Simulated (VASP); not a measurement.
# TePtSe in VASP: notebook

The runs below take TePtSe through single point, with HSE06.

Program: VASP 6.6.1. These are calculated values, not measurements. Logs are shortened: lines on timing, memory, paths and dates and some standing lists are left out, and cuts for length are marked.

### Step 1. The cell of the first run

The cell holds a slab with vacuum, 3 atoms: a = 3.850 Å, b = 3.850 Å, c = 30.294 Å, α = 90.00°, β = 90.00°, γ = 120.00°.

### Step 2. Single point, HSE06

POSCAR reads:

```
TePtSe
1.0
    3.8501958170      0.0000000000      0.0000000000
   -1.9250979085      3.3343673871      0.0000000000
    0.0000000000      0.0000000000     30.2943254080
Pt Se Te
1 1 1
Direct
    0.0000000000      0.0000000000      0.2982886561
    0.3333333333      0.6666666667      0.3412690710
    0.6666666667      0.3333333333      0.2516982964
```

INCAR.step1 reads:

```
SYSTEM = TePtSe
  PREC = Accurate
  ENCUT = 520
  EDIFF = 1E-5
  ISMEAR = 0
  SIGMA = 0.01
  LREAL = .False.
  LASPH = .True.
  NELM = 80
  ALGO = Normal
  ISIF = 2
  LWAVE = .True.
  LDIPOL = .True.
  IDIPOL = 3
  DIPOL = 0.5 0.5 0.297
  NBANDS = 18
  GGA = PE
```

INCAR.step2 reads:

```
SYSTEM = TePtSe
  PREC = Accurate
  ENCUT = 520
  EDIFF = 1E-6
  ISMEAR = 0
  SIGMA = 0.01
  LREAL = .False.
  LASPH = .True.
  NELM = 80
  ALGO = Normal
  ISIF = 2
  LWAVE = .False.
  LCHARG = .True.
  LDIPOL = .True.
  IDIPOL = 3
  DIPOL = 0.5 0.5 0.297
  GGA = PE
  LHFCALC = .True.
  HFSCREEN = 0.2079
  PRECFOCK = Normal
  LELF = .True.
  LVHAR = .True.
  LVACPOTAV = .True.
  NBANDS = 18
  ISTART = 1
```

KPOINTS reads:

```
regular mesh
0
Gamma
  6 6 1
  0 0 0
```

Potentials or basis: VASP PAW PBE potentials, release 64 (Pt, Se, Te).

The run is started by

```sh
> cat potpaw_PBE.64/Pt/POTCAR potpaw_PBE.64/Se/POTCAR potpaw_PBE.64/Te/POTCAR > POTCAR
> cp INCAR.step1 INCAR
> mpirun -np 1 vasp_std > vasp.out
> cp INCAR.step2 INCAR
> mpirun -np 1 vasp_std > vasp.out
```

OUTCAR:

```text
SYSTEM = TePtSe
   PREC = Accurate
   ENCUT = 520
   EDIFF = 1E-6
   ISMEAR = 0
   LREAL = .False.
   LASPH = .True.
   NELM = 80
   ISIF = 2
   GGA = PE
   LHFCALC = .True.
   HFSCREEN = 0.2079
   PRECFOCK = Normal
   ISTART = 1

 ion  position               nearest neighbor table
   1  0.000  0.000  0.298-   2 2.58   2 2.58   2 2.58   3 2.63   3 2.63   3 2.63
   2  0.333  0.667  0.341-   1 2.58   1 2.58   1 2.58
   3  0.667  0.333  0.252-   1 2.63   1 2.63   1 2.63

  LATTYP: Found a hexagonal cell.
 ALAT       =     3.8501958170
 C/A-ratio  =     7.8682557584

  Lattice vectors:

 A1 = (   3.8501958170,   0.0000000000,   0.0000000000)
 A2 = (  -1.9250979085,   3.3343673871,   0.0000000000)
 A3 = (   0.0000000000,   0.0000000000,  30.2943254080)

Analysis of symmetry for initial positions (statically):
=====================================================================
 Subroutine PRICEL returns:
 Original cell was already a primitive cell.

 Routine SETGRP: Setting up the symmetry group for a
 hexagonal supercell.

 Subroutine GETGRP returns: Found  6 space group operations
 (whereof  6 operations were pure point group operations)
 out of a pool of 24 trial point group operations.

The static configuration has the point symmetry C_3v.

Analysis of symmetry for dynamics (positions and initial velocities):
=====================================================================
 Subroutine PRICEL returns:
 Original cell was already a primitive cell.

 Routine SETGRP: Setting up the symmetry group for a
 hexagonal supercell.

 Subroutine GETGRP returns: Found  6 space group operations
 (whereof  6 operations were pure point group operations)
 out of a pool of 24 trial point group operations.

The dynamic configuration has the point symmetry C_3v.

 Subroutine INISYM returns: Found  6 space group operations
 (whereof  6 operations are pure point group operations),
 and found     1 'primitive' translations

----------------------------------------------------------------------------------------

                                     Primitive cell

  volume of cell :     388.9176

  direct lattice vectors                    reciprocal lattice vectors
     3.850195817  0.000000000  0.000000000     0.259727050  0.149953482  0.000000000
    -1.925097908  3.334367387  0.000000000     0.000000000  0.299906964  0.000000000
     0.000000000  0.000000000 30.294325408     0.000000000  0.000000000  0.033009482

  length of vectors
     3.850195817  3.850195817 30.294325408     0.299906964  0.299906964  0.033009482

  position of ions in fractional coordinates (direct lattice)
     0.000000000  0.000000000  0.298288656
     0.333333333  0.666666667  0.341269071
     0.666666667  0.333333333  0.251698296

  ion indices of the primitive-cell ions
   primitive index   ion index
                 1           1
                 2           2
                 3           3

----------------------------------------------------------------------------------------

 KPOINTS: regular mesh

Automatic generation of k-mesh.
 Grid dimensions read from file:
 generate k-points for:    6    6    1

 Generating k-lattice:

  Cartesian coordinates                     Fractional coordinates (reciprocal lattice)
     0.043287842  0.024992247  0.000000000     0.166666667 -0.000000000  0.000000000
     0.000000000  0.049984494  0.000000000     0.000000000  0.166666667  0.000000000
     0.000000000  0.000000000  0.033009482     0.000000000  0.000000000  1.000000000

  Length of vectors
     0.049984494  0.049984494  0.033009482

  Shift w.r.t. Gamma in fractional coordinates (k-lattice)
     0.000000000  0.000000000  0.000000000

 Subroutine IBZKPT returns following result:
 ===========================================

 Found      7 irreducible k-points:

 Following reciprocal coordinates:
            Coordinates               Weight
  0.000000  0.000000  0.000000      1.000000
  0.166667  0.000000  0.000000      6.000000
  0.333333  0.000000  0.000000      6.000000
  0.500000  0.000000  0.000000      3.000000
  0.166667  0.166667  0.000000      6.000000
  0.333333  0.166667  0.000000     12.000000
  0.333333  0.333333  0.000000      2.000000
   k-points           NKPTS =      7   k-points in BZ     NKDIM =     36   number of bands    NBANDS=     18
   number of dos      NEDOS =    301   number of ions     NIONS =      3
   total plane-waves  NPLWV = 216000
   dimension x,y,z NGX =    30 NGY =   30 NGZ =  240
   dimension x,y,z NGXF=    60 NGYF=   60 NGZF=  480
   ions per type =               1   1   1
   NGX,Y,Z   is equivalent  to a cutoff of  12.95, 12.95, 13.17 a.u.
   NGXF,Y,Z  is equivalent  to a cutoff of  25.91, 25.91, 26.34 a.u.
 SYSTEM =  TePtSe
   PREC   = accura    normal or accurate (medium, high low for compatibility)
   ISTART =      1    job   : 0-new  1-cont  2-samecut
   ICHARG =      0    charge: 1-file 2-atom 10-const
   ISPIN  =      1    spin polarized calculation?
   LNONCOLLINEAR =      F non collinear calculations
   LSORBIT =      F    spin-orbit coupling
   LASPH  =      T    aspherical Exc in radial PAW
   ENCUT  =  520.0 eV  38.22 Ry    6.18 a.u.   7.16  7.16 56.33*2*pi/ulx,y,z
   NELM   =     80;   NELMIN=  2; NELMDL=  0     # of ELM steps
   EDIFF  = 0.1E-05   stopping-criterion for ELM
   LREAL  =      F    real-space projection
   EDIFFG = 0.1E-04   stopping-criterion for IOM
   NSW    =      0    number of steps for IOM
   IBRION =     -1    ionic relax: 0-MD 1-quasi-New 2-CG
   NFREE  =      0    steps in history (QN), initial steepest desc. (CG)
   ISIF   =      2    stress and relaxation
   ISYM   =      3    0-nonsym 1-usesym 2-fastsym
   POTIM  = 0.5000    time-step for ionic-motion
   TEBEG  =    0.0;   TEEND  =   0.0 temperature during run
   PSTRESS=    0.0 pullay stress
   NELECT =      22.0000    total number of electrons
   NUPDOWN=      -1.0000    fix difference up-down
   EMIN   =  10.00;   EMAX   =-10.00  energy-range for DOS
   EFERMI =   0.00;   METHOD = LEGACY
   ISMEAR =     0;   SIGMA  =   0.01  broadening in eV -4-tet -1-fermi 0-gaus
   EFERMI_NEDOS =   21; number of points for ismear=-14 and -15
   IALGO  =     38    algorithm
   IMIX   =      1    mixing-type and parameters
     AMIX     =   0.40;   BMIX     =  1.00
     AMIX_MAG =   1.60;   BMIX_MAG =  1.00
  volume/ion in A,a.u.               =     129.64       874.85
  Fermi-wavevector in a.u.,A,eV,Ry     =   0.628439  1.187578  5.373427  0.394936
  Thomas-Fermi vector in A             =   1.690384
   LORBIT       =      0    0 simple, 1 ext, 2 COOP (PROOUT), +10 PAW based schemes
   GGA     = PE    functional components
   LHFCALC =     T    Hartree Fock is set to
   PRECFOCK=normal    Normal, Fast or Accurate (Low or Medium for compatibility)
   ENCUT4O =  -1.0   cutoff for four orbital integrals eV
   NKREDX  =     1    reduce k-point grid by
   NKREDY  =     1    reduce k-point grid by
   NKREDZ  =     1    reduce k-point grid by
   AEXX    =    0.2500 exact exchange contribution
   HFSCREEN=    0.2079 screening length (either q_TF or 0.3 A-1)
   HFSCREENC=   0.2079 screening length for correlation (either q_TF or 0.3 A-1)
   ENCUTFOCK=  -1.0 apply spherical cutoff to Coloumb kernel
   IVDW    =     0    specifies the selected vdW correction
   LEPSILON=     F    determine dielectric tensor
   LRPA    =     F    only Hartree local field effects (RPA)
 non-spin polarized calculation
 Gauss-broadening in eV      SIGMA  =   0.01
  energy-cutoff  :      520.00
  volume of cell :      388.92
 maximum number of plane-waves:     10539
 NGX is ok and might be reduce to    30
  NGX = 24; NGY = 24; NGZ =180

 number of electron      21.9999998 magnetization

 dipolmoment           0.000000      0.000000      0.056283 electrons x Angstroem

 Free energy of the ion-electron system (eV)
  ---------------------------------------------------
  ext. energy  EPLUGINS =         0.00000000
  ---------------------------------------------------
  free energy    TOTEN  =       -16.70000221 eV

  energy without entropy =      -16.70000221  energy(sigma->0) =      -16.70000221

 E-fermi :  -3.4548     XC(G=0):  -1.9685

 val. band max:       -3.5165559643   @ k =   0.0000   0.0000   0.0000
 cond. band min:      -2.0125348874   @ k =   0.3333   0.3333   0.0000
 fundamental gap:      1.5040210770
 Fermi energy:        -3.4548103943

 k-point     1 :       0.0000    0.0000    0.0000
  band No.  band energies     occupation
      1     -18.4623      2.00000
      2     -16.1311      2.00000
      3      -9.4658      2.00000
      4      -9.2805      2.00000
      5      -9.2805      2.00000
      6      -7.4826      2.00000
[... 10 lines left out ...]
     17       2.1045      0.00000
     18       2.5623      0.00000

 k-point     2 :       0.1667    0.0000    0.0000
  band No.  band energies     occupation
      1     -18.1788      2.00000
      2     -16.0884      2.00000
      3      -9.3984      2.00000
      4      -9.1258      2.00000
      5      -9.0940      2.00000
      6      -7.7779      2.00000
[... 10 lines left out ...]
     17       2.7143      0.00000
     18       2.8462      0.00000

 k-point     3 :       0.3333    0.0000    0.0000
  band No.  band energies     occupation
      1     -17.5616      2.00000
      2     -15.9115      2.00000
      3      -9.6966      2.00000
      4      -8.8259      2.00000
      5      -8.7610      2.00000
      6      -8.2516      2.00000
[... 10 lines left out ...]
     17       3.3444      0.00000
     18       3.8391      0.00000

 k-point     4 :       0.5000    0.0000    0.0000
  band No.  band energies     occupation
      1     -17.2547      2.00000
      2     -15.6911      2.00000
      3     -10.4788      2.00000
      4      -8.8166      2.00000
      5      -8.3805      2.00000
      6      -7.8083      2.00000
[... 10 lines left out ...]
     17       4.3064      0.00000
     18       4.7535      0.00000

 k-point     5 :       0.1667    0.1667    0.0000
  band No.  band energies     occupation
      1     -17.7230      2.00000
      2     -15.9751      2.00000
      3      -9.3296      2.00000
      4      -9.0157      2.00000
      5      -8.7690      2.00000
      6      -8.1438      2.00000
[... 10 lines left out ...]
     17       3.1669      0.00000
     18       3.5125      0.00000

 k-point     6 :       0.3333    0.1667    0.0000
  band No.  band energies     occupation
      1     -17.2698      2.00000
      2     -15.6917      2.00000
      3      -9.9877      2.00000
      4      -9.0469      2.00000
      5      -8.4510      2.00000
      6      -7.9997      2.00000
[... 10 lines left out ...]
     17       4.3317      0.00000
     18       4.5742      0.00000

 k-point     7 :       0.3333    0.3333    0.0000
  band No.  band energies     occupation
      1     -17.1514      2.00000
      2     -15.5132      2.00000
      3      -9.5832      2.00000
      4      -9.3764      2.00000
      5      -9.0065      2.00000
      6      -7.6684      2.00000
[... 10 lines left out ...]
     17       5.1262      0.00000
     18       5.6687      0.00000

------------------------ aborting loop because EDIFF is reached ----------------------------------------

  FORCE on cell =-STRESS in cart. coord.  units (eV):
  Direction    XX          YY          ZZ          XY          YZ          ZX
  --------------------------------------------------------------------------------------
  -------------------------------------------------------------------------------------
  Total       -0.9396966     -0.9396966     -0.8352079     -0.0000000      0.0000000      0.0000000
  in kB       -3.8711563     -3.8711563     -3.4407066     -0.0000000      0.0000000      0.0000000
  external PRESSURE =      -3.7276731 kB  Pullay stress =       0.0000000 kB

 VOLUME and BASIS-vectors are now :
 -----------------------------------------------------------------------------
  energy-cutoff  :      520.00
  volume of cell :      388.92
      direct lattice vectors                 reciprocal lattice vectors
     3.850195817  0.000000000  0.000000000     0.259727050  0.149953482  0.000000000
    -1.925097908  3.334367387  0.000000000     0.000000000  0.299906964  0.000000000
     0.000000000  0.000000000 30.294325408     0.000000000  0.000000000  0.033009482

 POSITION                                       TOTAL-FORCE (eV/Angst)
 -----------------------------------------------------------------------------------
      0.00000      0.00000      9.03645         0.000000     -0.000000      0.034688
     -0.00000      2.22291     10.33852         0.000000     -0.000000     -0.326890
      1.92510      1.11146      7.62503        -0.000000      0.000000      0.292202
 -----------------------------------------------------------------------------------
    total drift:                                0.000000     -0.000000      0.000312

  FREE ENERGIE OF THE ION-ELECTRON SYSTEM (eV)
  ---------------------------------------------------
  free  energy   TOTEN  =       -16.7000022145 eV

  energy  without entropy=      -16.7000022145  energy(sigma->0) =      -16.70000221

 vacuum level on the upper side and lower side of the slab         2.495         1.697
```

It took 28 min on 1 thread of Intel Xeon Platinum 8375C at 2.90GHz (Ice Lake), shared host; peak memory 0.73 GiB.

What came out:

* Free energy: -16.7000 eV
* Largest force: 0.327 eV/Å
* Band gap on the k mesh: 1.50 eV (least direct gap 2.03 eV)

Forces in eV/Å, atoms in the order of the input:
```
Pt   0.000  0.000  0.035
Se   0.000  0.000 -0.327
Te   0.000  0.000  0.292
```

Levels at points of the mesh, in eV from the valence-band top:
```
           k point  band 9  band 10  band 11  band 12  band 13  band 14
(0.00, 0.00, 0.00)   -0.67     0.00     0.00     3.30     3.30     4.41
(0.50, 0.00, 0.00)   -2.88    -2.16    -1.73     2.57     2.97     4.49
```

Caveat: the PAW data sets were made with another functional, which shifts forces and pressure a little; spin-orbit coupling is left out, which moves the levels of the heavy elements.

### Step 3. Single point, HSE06 (strain -0.5%)

POSCAR reads:

```
TePtSe
1.0
    3.8309448379      0.0000000000      0.0000000000
   -1.9154724189      3.3176955501      0.0000000000
    0.0000000000      0.0000000000     30.2943254080
Pt Se Te
1 1 1
Direct
    0.0000000000      0.0000000000      0.2983312800
    0.3333333333      0.6666666667      0.3415820707
    0.6666666667      0.3333333333      0.2513426728
```

INCAR.step1 reads:

```
SYSTEM = TePtSe
PREC = Accurate ; ENCUT = 520
EDIFF = 1E-5 ; ISMEAR = 0
SIGMA = 0.01 ; LREAL = .False.
LASPH = .True. ; NELM = 80
ALGO = Normal ; ISIF = 2
LWAVE = .True. ; LCHARG = .False.
LDIPOL = .True. ; IDIPOL = 3
DIPOL = 0.5 0.5 0.297 ; NBANDS = 18
GGA = PE
```

INCAR.step2 reads:

```
SYSTEM = TePtSe
PREC = Accurate ; ENCUT = 520
EDIFF = 1E-6 ; ISMEAR = 0
SIGMA = 0.01 ; LREAL = .False.
LASPH = .True. ; NELM = 80
ALGO = Normal ; ISIF = 2
LWAVE = .False. ; LCHARG = .False.
LDIPOL = .True. ; IDIPOL = 3
DIPOL = 0.5 0.5 0.297 ; GGA = PE
LHFCALC = .True. ; HFSCREEN = 0.2079
PRECFOCK = Normal ; NBANDS = 18
ISTART = 1
```

KPOINTS reads:

```
Automatic mesh
0
Gamma
  6 6 1
  0 0 0
```

Potentials or basis: VASP PAW PBE potentials, release 64 (Pt, Se, Te).

The run is started by

```sh
> cat potpaw_PBE.64/Pt/POTCAR potpaw_PBE.64/Se/POTCAR potpaw_PBE.64/Te/POTCAR > POTCAR
> cp INCAR.step1 INCAR
> mpirun -np 1 vasp_std > vasp.out
> cp INCAR.step2 INCAR
> mpirun -np 1 vasp_std > vasp.out
```

Wall time 44 min (1 thread of Intel Xeon 8259CL, shared host); peak memory 0.7 GiB.

The run converged. Its results:

```
Free energy            : -16.7012 eV
Largest force          : 0.323 eV/Å
Band gap on the k mesh : 1.45 eV (least direct gap 2.02 eV)
```

Forces on the atoms (eV/Å):
```
Pt   0.000  0.000  0.025
Se   0.000  0.000 -0.323
Te   0.000  0.000  0.297
```

Levels at points of the mesh, in eV from the valence-band top:
| k point | band 7 | band 8 | band 9 | band 10 | band 11 | band 12 | band 13 | band 14 | band 15 | band 16 |
| --- | --- | --- | --- | --- | --- | --- | --- | --- | --- | --- |
| (0.00, 0.00, 0.00) | -4.02 | -2.31 | -0.74 | 0.00 | 0.00 | 3.30 | 3.30 | 4.36 | 5.09 | 5.50 |
| (0.50, 0.00, 0.00) | -3.61 | -3.42 | -2.94 | -2.16 | -1.81 | 2.55 | 2.94 | 4.45 | 6.12 | 7.28 |

Caveat: the cell differs from its parent crystal (strain -0.5%); the PAW data sets were made with another functional, which shifts forces and pressure a little; spin-orbit coupling is left out, which moves the levels of the heavy elements.
